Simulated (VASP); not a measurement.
Na: electric field gradients with PBE

Crystal: Na.

```
Na
1.0
     0.00000    3.78737    3.78737
     3.78737    0.00000    3.78737
     3.78737    3.78737    0.00000
Na
2
Cartesian
  0.0000 0.0000 0.0000
  1.8937 1.8937 1.8937
```

This isn't the form of Na at room conditions, which is bcc.

```json
{
  "Program": "VASP 6.6.1",
  "Task": "electric field gradients",
  "Functional": "PBE",
  "Potentials or basis": "VASP PAW PBE potentials, release 64 (Na_pv)",
  "Cutoff": "520 eV",
  "k mesh": "10 × 10 × 10",
  "Occupations": "fermi-dirac, width 0.03 eV",
  "Spin": "no spin polarisation",
  "Dipole correction": "no",
  "Further INCAR settings": "ALGO = Normal; EDIFF = 1e-08; NBANDS = 14"
}
```

```yaml
Pressure: 0.0 GPa
Band_gap_on_the_k_mesh: zero (bands 7 and 8 overlap by 0.65 eV)
Largest_electric_field_gradient_by_atom: under 0.05 V/Å² on every atom
```

Levels at points of the mesh, in eV from the Fermi level:
| k point | band 4 | band 5 | band 6 | band 7 | band 8 | band 9 | band 10 | band 11 |
| --- | --- | --- | --- | --- | --- | --- | --- | --- |
| (0.00, 0.00, 0.00) | -25.38 | -25.38 | -25.38 | -2.55 | 4.58 | 4.58 | 4.58 | 4.91 |
| (0.50, 0.00, 0.00) | -25.39 | -25.38 | -25.38 | -0.82 | -0.30 | 3.85 | 3.85 | 4.61 |
| (0.50, 0.50, 0.00) | -25.40 | -25.38 | -25.38 | 0.04 | 0.04 | 2.39 | 2.39 | 3.03 |

Run time: 83 s on 1 thread of Oxide Virtual Turin-like Processor, on a shared host, peak memory 0.21 GiB.
